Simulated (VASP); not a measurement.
Input of a VASP 6.6.1 run:

INCAR

```
SYSTEM = BP
  ALGO = Normal
  EDIFF = 1E-8
  ENCUT = 500
  GGA = PE
  GGA_COMPAT = .FALSE.
  IBRION = 8
  ISIF = 2
  ISMEAR = 0
  LASPH = .TRUE.
  LCHARG = .FALSE.
  LREAL = .FALSE.
  LWAVE = .FALSE.
  NBANDS = 11
  NELM = 120
  NSW = 1
  PREC = Accurate
  SIGMA = 0.01
```

File KPOINTS:

```
k-points
0
G
  6 6 6
  0 0 0
```

File POSCAR:

```
BP
1.0
    0.0000000000      2.2690000000      2.2690000000
    2.2690000000      0.0000000000      2.2690000000
    2.2690000000      2.2690000000      0.0000000000
B P
1 1
Direct
    0.0000000000      0.0000000000      0.0000000000
    0.2500000000      0.2500000000      0.2500000000
```

Potentials or basis: VASP PAW PBE potentials, release 64 (B, P).

The run is started by

```console
$ cat potpaw_PBE.64/B/POTCAR potpaw_PBE.64/P/POTCAR > POTCAR
$ mpirun -np 1 vasp_std > vasp.out
```

Task: Estimate the highest phonon frequency at Γ, LO-TO splitting left out.

Result: 806 cm⁻¹.

Phonon frequencies in cm⁻¹ (negative: imaginary):
```
              q point        frequencies
(0.000, 0.000, 0.000)  0 0 0 806 806 806
```

Caveat: the k points lie up to 0.40 Å⁻¹ apart; the cell stands under pressure or tension, which shifts response properties.

Run time: the PBE phonon run behind this needed 49 s (wall time) on one MPI rank of Intel Xeon 8481C. The host was shared with other jobs.
